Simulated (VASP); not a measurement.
# Ga (I4/mmm) in VASP: further runs

Ga is run at these levels: PBEsol; tasks: single point.

Everything below comes from runs of VASP 6.6.1. Logs are shortened: lines on timing, memory, paths and dates and some standing lists are left out, and cuts for length are marked.

## (1) The cell of the first run

It takes space group I4/mmm (No. 139, tetragonal). The conventional cell has a = 2.887 Å, b = 2.887 Å, c = 4.217 Å, α = 90.00°, β = 90.00°, γ = 90.00°. Ga (site symmetry 4/mmm) has 12 Ga at 2.89 to 2.93 Å within 3.8 Å.

## (2) Single point, PBEsol

INCAR

```
PREC = Accurate
ENCUT = 520
EDIFF = 1E-6
ISMEAR = 0
SIGMA = 0.15
LREAL = False
LASPH = True
NELM = 80
ALGO = Fast
ISIF = 2
LWAVE = False
LCHARG = False
GGA = PS
NBANDS = 12
```

KPOINTS

```
regular mesh
0
Gamma
  26 26 26
```

POSCAR

```
Ga
1.0
   -1.4435699467      1.4435699467      2.1084757965
    1.4435699467     -1.4435699467      2.1084757965
    1.4435699467      1.4435699467     -2.1084757965
Ga
1
Direct
    0.0000000000      0.0000000000      0.0000000000
```

Potentials or basis: VASP PAW PBE potentials, release 64 (Ga_d).

Launch:

```
cat potpaw_PBE.64/Ga_d/POTCAR > POTCAR
mpirun -np 1 vasp_std > vasp.out
```

OUTCAR:

```text
PREC = Accurate
   ENCUT = 520
   EDIFF = 1E-6
   ISMEAR = 0
   LREAL = False
   LASPH = True
   NELM = 80
   ISIF = 2
   GGA = PS

 ion  position               nearest neighbor table
   1  0.000  0.000  0.000-

  LATTYP: Found a body centered tetragonal cell.
 ALAT       =     2.8871398934
 C/A-ratio  =     1.4605982906

  Lattice vectors:

 A1 = (  -1.4435699467,   1.4435699467,   2.1084757965)
 A2 = (   1.4435699467,  -1.4435699467,   2.1084757965)
 A3 = (   1.4435699467,   1.4435699467,  -2.1084757965)

Analysis of symmetry for initial positions (statically):
=====================================================================
 Subroutine PRICEL returns:
 Original cell was already a primitive cell.

 Routine SETGRP: Setting up the symmetry group for a
 body centered tetragonal supercell.

 Subroutine GETGRP returns: Found 16 space group operations
 (whereof 16 operations were pure point group operations)
 out of a pool of 16 trial point group operations.

The static configuration has the point symmetry D_4h.

Analysis of symmetry for dynamics (positions and initial velocities):
=====================================================================
 Subroutine PRICEL returns:
 Original cell was already a primitive cell.

 Routine SETGRP: Setting up the symmetry group for a
 body centered tetragonal supercell.

 Subroutine GETGRP returns: Found 16 space group operations
 (whereof 16 operations were pure point group operations)
 out of a pool of 16 trial point group operations.

The dynamic configuration has the point symmetry D_4h.

 Subroutine INISYM returns: Found 16 space group operations
 (whereof 16 operations are pure point group operations),
 and found     1 'primitive' translations

----------------------------------------------------------------------------------------

                                     Primitive cell

  volume of cell :      17.5754

  direct lattice vectors                    reciprocal lattice vectors
    -1.443569947  1.443569947  2.108475797     0.000000000  0.346363542  0.237138126
     1.443569947 -1.443569947  2.108475797     0.346363542  0.000000000  0.237138126
     1.443569947  1.443569947 -2.108475797     0.346363542  0.346363542  0.000000000

  length of vectors
     2.934869429  2.934869429  2.934869429     0.419764451  0.419764451  0.489832019

  position of ions in fractional coordinates (direct lattice)
     0.000000000  0.000000000  0.000000000

  ion indices of the primitive-cell ions
   primitive index   ion index
                 1           1

----------------------------------------------------------------------------------------

 KPOINTS: regular mesh

Automatic generation of k-mesh.
 Grid dimensions read from file:
 generate k-points for:   26   26   26

 Generating k-lattice:

  Cartesian coordinates                     Fractional coordinates (reciprocal lattice)
     0.000000000  0.013321675  0.009120697     0.038461538  0.000000000  0.000000000
     0.013321675  0.000000000  0.009120697     0.000000000  0.038461538  0.000000000
     0.013321675  0.013321675  0.000000000     0.000000000  0.000000000  0.038461538

  Length of vectors
     0.016144787  0.016144787  0.018839693

  Shift w.r.t. Gamma in fractional coordinates (k-lattice)
     0.000000000  0.000000000  0.000000000

 Subroutine IBZKPT returns following result:
 ===========================================

 Found   1330 irreducible k-points:

 Following reciprocal coordinates:
            Coordinates               Weight
  0.000000  0.000000  0.000000      1.000000
  0.038462  0.000000  0.000000      8.000000
  0.076923  0.000000  0.000000      8.000000
  0.115385  0.000000  0.000000      8.000000
  0.153846  0.000000  0.000000      8.000000
  0.192308 -0.000000  0.000000      8.000000
[... 16 lines left out ...]
  0.346154  0.038462  0.000000     16.000000
  0.384615  0.038462  0.000000     16.000000
 [... further k-points ...]
   k-points           NKPTS =   1330   k-points in BZ     NKDIM =   1330   number of bands    NBANDS=     12
   number of dos      NEDOS =    301   number of ions     NIONS =      1
   total plane-waves  NPLWV =  13824
   dimension x,y,z NGX =    24 NGY =   24 NGZ =   24
   dimension x,y,z NGXF=    48 NGYF=   48 NGZF=   48
   ions per type =               1
   NGX,Y,Z   is equivalent  to a cutoff of  13.59, 13.59, 13.59 a.u.
   NGXF,Y,Z  is equivalent  to a cutoff of  27.19, 27.19, 27.19 a.u.
 SYSTEM =  unknown system
   PREC   = accura    normal or accurate (medium, high low for compatibility)
   ISTART =      0    job   : 0-new  1-cont  2-samecut
   ICHARG =      2    charge: 1-file 2-atom 10-const
   ISPIN  =      1    spin polarized calculation?
   LNONCOLLINEAR =      F non collinear calculations
   LSORBIT =      F    spin-orbit coupling
   LASPH  =      T    aspherical Exc in radial PAW
   ENCUT  =  520.0 eV  38.22 Ry    6.18 a.u.   5.46  5.46  5.46*2*pi/ulx,y,z
   NELM   =     80;   NELMIN=  2; NELMDL= -5     # of ELM steps
   EDIFF  = 0.1E-05   stopping-criterion for ELM
   LREAL  =      F    real-space projection
   EDIFFG = 0.1E-04   stopping-criterion for IOM
   NSW    =      0    number of steps for IOM
   IBRION =     -1    ionic relax: 0-MD 1-quasi-New 2-CG
   NFREE  =      0    steps in history (QN), initial steepest desc. (CG)
   ISIF   =      2    stress and relaxation
   ISYM   =      2    0-nonsym 1-usesym 2-fastsym
   POTIM  = 0.5000    time-step for ionic-motion
   TEBEG  =    0.0;   TEEND  =   0.0 temperature during run
   PSTRESS=    0.0 pullay stress
   NELECT =      13.0000    total number of electrons
   NUPDOWN=      -1.0000    fix difference up-down
   EMIN   =  10.00;   EMAX   =-10.00  energy-range for DOS
   EFERMI =   0.00;   METHOD = LEGACY
   ISMEAR =     0;   SIGMA  =   0.15  broadening in eV -4-tet -1-fermi 0-gaus
   EFERMI_NEDOS =   21; number of points for ismear=-14 and -15
   IALGO  =     68    algorithm
   IMIX   =      4    mixing-type and parameters
     AMIX     =   0.40;   BMIX     =  1.00
     AMIX_MAG =   1.60;   BMIX_MAG =  1.00
  volume/ion in A,a.u.               =      17.58       118.60
  Fermi-wavevector in a.u.,A,eV,Ry     =   1.480544  2.797822 29.824096  2.192009
  Thomas-Fermi vector in A             =   2.594565
   LORBIT       =      0    0 simple, 1 ext, 2 COOP (PROOUT), +10 PAW based schemes
   GGA     = PS    functional components
   LHFCALC =     F    Hartree Fock is set to
   AEXX    =    0.0000 exact exchange contribution
   IVDW    =     0    specifies the selected vdW correction
   LEPSILON=     F    determine dielectric tensor
   LRPA    =     F    only Hartree local field effects (RPA)
 non-spin polarized calculation
 RMM-DIIS sequential band-by-band and
 Gauss-broadening in eV      SIGMA  =   0.15
  energy-cutoff  :      520.00
  volume of cell :       17.58
 maximum number of plane-waves:       497
 NGX is ok and might be reduce to    24

 number of electron      12.9999996 magnetization

 Free energy of the ion-electron system (eV)
  ---------------------------------------------------
  ext. energy  EPLUGINS =         0.00000000
  ---------------------------------------------------
  free energy    TOTEN  =        -3.33533437 eV

  energy without entropy =       -3.33076113  energy(sigma->0) =       -3.33304775

 E-fermi :   6.1225     XC(G=0): -11.5118

 val. band max:        6.1212432345   @ k =  -0.3846  -0.4615   0.3846
 cond. band min:       6.1227165838   @ k =  -0.2692   0.4231   0.0769
 fundamental gap:      0.0014733493
 Fermi energy:         6.1225369074

 k-point     1 :       0.0000    0.0000    0.0000
  band No.  band energies     occupation
      1      -8.8462      2.00000
      2      -8.8118      2.00000
      3      -8.8118      2.00000
      4      -8.6972      2.00000
      5      -8.6595      2.00000
      6      -5.5301      2.00000
      7      19.0680      0.00000
      8      19.0680      0.00000
      9      19.1384      0.00000
     10      22.3421      0.00000
     11      22.7105      0.00000
     12      22.8779      0.00000

 k-point     2 :       0.0385    0.0000    0.0000
  band No.  band energies     occupation
      1      -8.8447      2.00000
      2      -8.8117      2.00000
      3      -8.8097      2.00000
      4      -8.6973      2.00000
      5      -8.6601      2.00000
      6      -5.4901      2.00000
      7      18.4907      0.00000
      8      18.9820      0.00000
      9      19.0037      0.00000
     10      21.7385      0.00000
     11      22.9288      0.00000
     12      23.0262      0.00000

 k-point     3 :       0.0769    0.0000    0.0000
  band No.  band energies     occupation
      1      -8.8413      2.00000
      2      -8.8111      2.00000
      3      -8.8037      2.00000
      4      -8.6975      2.00000
      5      -8.6617      2.00000
      6      -5.3698      2.00000
      7      17.1274      0.00000
      8      18.7120      0.00000
      9      18.7600      0.00000
     10      21.4011      0.00000
     11      23.3699      0.00000
     12      23.4303      0.00000

 k-point     4 :       0.1154    0.0000    0.0000
  band No.  band energies     occupation
      1      -8.8392      2.00000
      2      -8.8088      2.00000
      3      -8.7949      2.00000
      4      -8.6964      2.00000
      5      -8.6633      2.00000
      6      -5.1684      2.00000
      7      15.5222      0.00000
      8      18.3388      0.00000
      9      18.4706      0.00000
     10      21.2117      0.00000
     11      23.9134      0.00000
     12      24.0004      0.00000

 k-point     5 :       0.1538    0.0000    0.0000
  band No.  band energies     occupation
      1      -8.8415      2.00000
      2      -8.8047      2.00000
      3      -8.7853      2.00000
      4      -8.6918      2.00000
      5      -8.6634      2.00000
      6      -4.8849      2.00000
      7      13.8736      0.00000
      8      17.9480      0.00000
      9      18.1674      0.00000
     10      21.0687      0.00000
     11      24.1484      0.00000
     12      24.5950      0.00000
[... 228 lines left out ...]
      1      -8.8750      2.00000
      2      -8.8057      2.00000
      3      -8.7762      2.00000
      4      -8.6477      2.00000
      5      -8.6224      2.00000
      6      -3.3103      2.00000
      7       8.6978      0.00000
      8      16.2596      0.00000
      9      17.5283      0.00000
     10      20.9937      0.00000
     11      21.8109      0.00000
     12      23.1747      0.00000

 k-point    22 :       0.3077    0.0385    0.0000
  band No.  band energies     occupation
      1      -8.8879      2.00000
      2      -8.8125      2.00000
      3      -8.7817      2.00000
      4      -8.6243      2.00000
      5      -8.6050      2.00000
      6      -2.6674      2.00000
      7       7.2586      0.00000
      8      16.1277      0.00000
      9      17.2324      0.00000
     10      20.8988      0.00000
     11      21.3824      0.00000
     12      22.6627      0.00000

 k-point    23 :       0.3462    0.0385    0.0000
  band No.  band energies     occupation
      1      -8.9003      2.00000
      2      -8.8194      2.00000
      3      -8.7882      2.00000
      4      -8.6020      2.00000
      5      -8.5881      2.00000
      6      -1.9429      2.00000
      7       5.8891      1.97227
      8      16.0455      0.00000
      9      16.9709      0.00000
     10      20.7383      0.00000
     11      21.1001      0.00000
     12      22.2996      0.00000

 k-point    24 :       0.3846    0.0385    0.0000
  band No.  band energies     occupation
      1      -8.9111      2.00000
      2      -8.8252      2.00000
      3      -8.7943      2.00000
      4      -8.5833      2.00000
      5      -8.5732      2.00000
      6      -1.1390      2.00000
      7       4.5932      2.00000
      8      16.0023      0.00000
      9      16.7556      0.00000
     10      20.5084      0.00000
     11      20.9563      0.00000
     12      22.1148      0.00000

 [... further k-points ...]

------------------------ aborting loop because EDIFF is reached ----------------------------------------

  FORCE on cell =-STRESS in cart. coord.  units (eV):
  Direction    XX          YY          ZZ          XY          YZ          ZX
  --------------------------------------------------------------------------------------
  -------------------------------------------------------------------------------------
  Total        0.0580935      0.0580935      0.0814783      0.0000000     -0.0000000     -0.0000000
  in kB        5.2958286      5.2958286      7.4275946      0.0000000     -0.0000000     -0.0000000
  external PRESSURE =       6.0064173 kB  Pullay stress =       0.0000000 kB

 VOLUME and BASIS-vectors are now :
 -----------------------------------------------------------------------------
  energy-cutoff  :      520.00
  volume of cell :       17.58
      direct lattice vectors                 reciprocal lattice vectors
    -1.443569947  1.443569947  2.108475797     0.000000000  0.346363542  0.237138126
     1.443569947 -1.443569947  2.108475797     0.346363542  0.000000000  0.237138126
     1.443569947  1.443569947 -2.108475797     0.346363542  0.346363542  0.000000000

 POSITION                                       TOTAL-FORCE (eV/Angst)
 -----------------------------------------------------------------------------------
      0.00000      0.00000      0.00000         0.000000     -0.000000      0.000000
 -----------------------------------------------------------------------------------
    total drift:                               -0.000000      0.000000     -0.000000

  FREE ENERGIE OF THE ION-ELECTRON SYSTEM (eV)
  ---------------------------------------------------
  free  energy   TOTEN  =        -3.3353343690 eV

  energy  without entropy=       -3.3307611326  energy(sigma->0) =       -3.33304775
```

Wall time 77 s (1 thread of Intel Xeon 6975P-C (Granite Rapids), shared host); peak memory 0.37 GiB.

Results:

* Free energy: -3.3353 eV
* Pressure: 0.6 GPa
* Band gap on the k mesh: zero (an odd number of electrons rules out a gap without spin polarisation)

Caveat: the PAW data sets were made with another functional, which shifts forces and pressure a little.

## (3) Single point, PBEsol

INCAR

```
  ALGO = Fast
  EDIFF = 1E-6
  ENCUT = 520
  GGA = PS
  ISIF = 2
  ISMEAR = 0
  LASPH = True
  LCHARG = True
  LELF = True
  LREAL = False
  LVHAR = True
  LWAVE = False
  NBANDS = 12
  NELM = 60
  PREC = Accurate
  SIGMA = 0.15
```

KPOINTS

```
k-points
0
Gamma
  26 26 26
```

POSCAR

```
Ga
1.0
   -1.4232352670      1.4232352670      2.1691565197
    1.4232352670     -1.4232352670      2.1691565197
    1.4232352670      1.4232352670     -2.1691565197
Ga
1
Direct
    0.0000000000      0.0000000000      0.0000000000
```

Potentials or basis: VASP PAW PBE potentials, release 64 (Ga_d).

Launch:

```
cat potpaw_PBE.64/Ga_d/POTCAR > POTCAR
mpirun -np 1 vasp_std > vasp.out
```

Run time: 82 s. Hardware: 1 thread of Intel Xeon 6975P-C (Granite Rapids), shared host; peak memory 0.37 GiB.

Results (log left out):

```yaml
Free_energy: -3.3371 eV
Pressure: 0.6 GPa
Band_gap_on_the_k_mesh: zero (an odd number of electrons rules out a gap without spin polarisation)
```

Stress tensor (GPa, compression positive):
```
0.44 0.00 0.00
0.00 0.44 0.00
0.00 0.00 0.80
```

Levels at points of the mesh, in eV from the Fermi level:
```csv
k point,band 2,band 3,band 4,band 5,band 6,band 7,band 8,band 9,band 10,band 11
"(0.00, 0.00, 0.00)",-14.91,-14.91,-14.84,-14.75,-11.64,12.95,12.95,13.06,16.29,16.50
"(0.50, 0.00, 0.00)",-14.97,-14.90,-14.69,-14.66,-5.03,-4.35,9.37,11.35,13.62,15.26
"(0.50, 0.50, 0.00)",-15.09,-14.68,-14.67,-14.60,-2.49,-1.68,4.44,5.01,8.31,8.43
"(0.50, 0.50, 0.50)",-15.09,-14.67,-14.65,-14.65,-3.44,-3.31,6.01,6.01,9.35,9.99
```

Caveat: the PAW data sets were made with another functional, which shifts forces and pressure a little.
